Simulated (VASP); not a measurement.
# B2C in VASP: further runs, part 2 of 2

VASP 6.6.1. Earlier steps stand in the parts before.

### Step 6. Single point, PBE

INCAR reads:

```
PREC     = Accurate       # precision mode
ENCUT    = 520            # plane-wave cutoff, eV
EDIFF    = 1E-7           # SCF threshold, eV
ISMEAR   = 0              # smearing method
SIGMA    = 0.2            # smearing width, eV
LREAL    = F              # projectors in reciprocal space
LASPH    = T              # aspherical terms in the spheres
NELM     = 100            # most SCF steps
ALGO     = Normal         # electronic algorithm
ISIF     = 2              # what is computed and relaxed
LWAVE    = F              # write WAVECAR
LCHARG   = F              # write CHGCAR
GGA      = PE             # functional
NBANDS   = 19             # bands
```

KPOINTS reads:

```
Automatic mesh
0
Gamma
  8 6 6
```

POSCAR reads:

```
B2C
1.0
   -1.3123262652      2.2730400464     -0.0000566673
    0.0000341711     -0.0000227153      3.3345767195
    3.9331670423      2.2708169764      0.0001633853
B C
4 2
Direct
    0.4999972259      0.7451288353      0.5000168009
    1.0000137413      0.7451374296      1.0000083639
    0.5000134601      0.2548612516      0.5000204289
    0.9999917637      0.2548679907      1.0000257459
    0.4999930632      0.5000019501      0.1666296235
    0.9999907457      0.5000025428      0.6666323703
```

Potentials or basis: VASP PAW PBE potentials, release 64 (B, C).

Run with:

```bash
$ cat potpaw_PBE.64/B/POTCAR potpaw_PBE.64/C/POTCAR > POTCAR
$ mpirun -np 1 vasp_std > vasp.out
```

OUTCAR:

```text
PREC = Accurate
   ENCUT = 520
   EDIFF = 1E-7
   ISMEAR = 0
   LREAL = F
   LASPH = T
   NELM = 100
   ISIF = 2
   GGA = PE

 ion  position               nearest neighbor table
   1  0.500  0.745  0.500-   3 1.63   3 1.70   5 1.72   6 1.72   6 1.72
   2  0.000  0.745  0.000-   4 1.63   4 1.70   6 1.72   5 1.72   5 1.72
   3  0.500  0.255  0.500-   1 1.63   1 1.70   5 1.72   6 1.72   6 1.72
   4  1.000  0.255  0.000-   2 1.63   2 1.70   6 1.72   5 1.72   5 1.72
   5  0.500  0.500  0.167-   3 1.72   1 1.72   4 1.72   2 1.72   4 1.72   2 1.72
   6  1.000  0.500  0.667-   2 1.72   4 1.72   3 1.72   1 1.72   1 1.72   3 1.72

  LATTYP: Found a simple monoclinic cell.
 ALAT       =     4.5416310671
 B/A-ratio  =     0.5779143040
 C/A-ratio  =     2.1305415523
 COS(beta)  =    -0.9387427467

  Lattice vectors:

 A1 = (   3.9331670423,   2.2708169764,   0.0001633853)
 A2 = (   1.3123262652,  -2.2730400464,   0.0000566673)
 A3 = (  -7.8663682557,  -4.5416112375,  -3.3349034901)

Analysis of symmetry for initial positions (statically):
=====================================================================
 Subroutine PRICEL returns:
 Original cell was already a primitive cell.

[... 182 lines left out ...]
 Fermi energy:         7.6300387065

 k-point     1 :       0.0000    0.0000    0.0000
  band No.  band energies     occupation
      1     -11.0565      2.00000
      2      -6.1905      2.00000
      3      -4.6525      2.00000
      4       0.5073      2.00000
      5       1.6455      2.00000
      6       2.9405      2.00000
[... 505 lines left out ...]
      6       1.2696      2.00000
[... 11 lines left out ...]
     18      19.2456      0.00000
     19      20.8038      0.00000

 [... further k-points ...]

------------------------ aborting loop because EDIFF is reached ----------------------------------------

  FORCE on cell =-STRESS in cart. coord.  units (eV):
  Direction    XX          YY          ZZ          XY          YZ          ZX
  --------------------------------------------------------------------------------------
  -------------------------------------------------------------------------------------
  Total        0.0302698      0.0295381      0.0050287     -0.0001539      0.0004166     -0.0030582
  in kB        1.2200893      1.1905973      0.2026944     -0.0062025      0.0167924     -0.1232660
  external PRESSURE =       0.8711270 kB  Pullay stress =       0.0000000 kB

 VOLUME and BASIS-vectors are now :
 -----------------------------------------------------------------------------
  energy-cutoff  :      520.00
  volume of cell :       39.75
      direct lattice vectors                 reciprocal lattice vectors
    -1.312326265  2.273040046 -0.000056667    -0.190500002  0.329955403  0.000004200
     0.000034171 -0.000022715  3.334576719    -0.000012580  0.000000213  0.299888137
     3.933167042  2.270816976  0.000163385     0.190686497  0.110091724 -0.000001204

 POSITION                                       TOTAL-FORCE (eV/Angst)
 -----------------------------------------------------------------------------------
      1.31052      2.27194      2.48474         0.001209      0.000474      0.023097
      0.00004      0.00003      2.48472         0.001885      0.000353      0.022670
      1.31049      2.27200      0.84991         0.001416      0.000091     -0.022653
     -1.31221      2.27307      0.84982         0.000860      0.000519     -0.022778
     -0.00075      1.51488      1.66729        -0.002459     -0.000710     -0.000131
      1.30968      3.78681      1.66735        -0.002911     -0.000728     -0.000206
 -----------------------------------------------------------------------------------
    total drift:                                0.000016      0.000009     -0.000000

  FREE ENERGIE OF THE ION-ELECTRON SYSTEM (eV)
  ---------------------------------------------------
  free  energy   TOTEN  =       -43.0999893704 eV

  energy  without entropy=      -43.0887976753  energy(sigma->0) =      -43.09439352
```

stdout:

```text
POSCAR found type information on POSCAR B C
 POSCAR found :  2 types and       6 ions
 scaLAPACK will be used
 -----------------------------------------------------------------------------
|                                                                             |
|           W    W    AA    RRRRR   N    N  II  N    N   GGGG   !!!           |
|           W    W   A  A   R    R  NN   N  II  NN   N  G    G  !!!           |
[... 18 lines left out ...]
 -----------------------------------------------------------------------------

 LDA part: xc-table for (Slater+PW92), standard interpolation
 POSCAR, INCAR and KPOINTS ok, starting setup
 FFT: planning ... GRIDC
 FFT: planning ... GRID_SOFT
 FFT: planning ... GRID
 WAVECAR not read
 entering main loop
```

Wall time 57 s (1 thread of Intel Xeon 8481C, shared host); peak memory 0.21 GiB.

What came out:

```
Free energy            : -43.1000 eV
Pressure               : 0.1 GPa
Largest force          : 0.023 eV/Å
Band gap on the k mesh : zero (bands 10 and 11 overlap by 3.61 eV)
```

Forces in eV/Å, atoms in the order of the input:
```
B    0.001  0.000  0.023
B    0.002  0.000  0.023
B    0.001  0.000 -0.023
B    0.001  0.001 -0.023
C   -0.002 -0.001  0.000
C   -0.003 -0.001  0.000
```

### Step 7. Summary

| task | spin | cell | k mesh | cutoff (eV) | smearing | gap on the mesh (eV) | pressure (GPa) | largest force (eV/Å) |
| --- | --- | --- | --- | --- | --- | --- | --- | --- |
| relaxation of cell and atoms | off | relaxed from a = 2.624, b = 2.624, c = 3.329 Å, angles 90.0, 90.0, 120.0°, 3 atoms, atomic positions A | 18 × 18 × 10 | 600 | gaussian 0.1 eV | none | 0.0 | - |
| single point | off | a = 2.623, b = 2.623, c = 3.331 Å, angles 90.0, 90.0, 120.0°, 3 atoms, atomic positions A | 18 × 18 × 10 | 520 | gaussian 0.1 eV | none | 0.1 | 0.02 |
| single point | off | a = 2.624, b = 2.624, c = 3.329 Å, angles 90.0, 90.0, 120.0°, 3 atoms, atomic positions A | 7 × 7 × 6 | 520 | gaussian 0.2 eV | none | 0.1 | 0.03 |
| single point | collinear | a = 2.624, b = 2.624, c = 3.329 Å, angles 90.0, 90.0, 120.0°, 3 atoms, atomic positions A | 6 × 6 × 6 | 520 | gaussian 0.1 eV | none | 0.5 | 0.03 |
| single point | off | a = 2.625, b = 3.335, c = 4.542 Å, 6 atoms, atomic positions B | 8 × 6 × 6 | 520 | gaussian 0.2 eV | none | 0.1 | 0.02 |

Alike in all rows: level PBE; potentials or basis VASP PAW PBE potentials, release 64 (B, C).

Caveats: some runs use coarse meshes.

Total energies depend on the potentials used, so only differences within one code and one set of settings carry meaning.
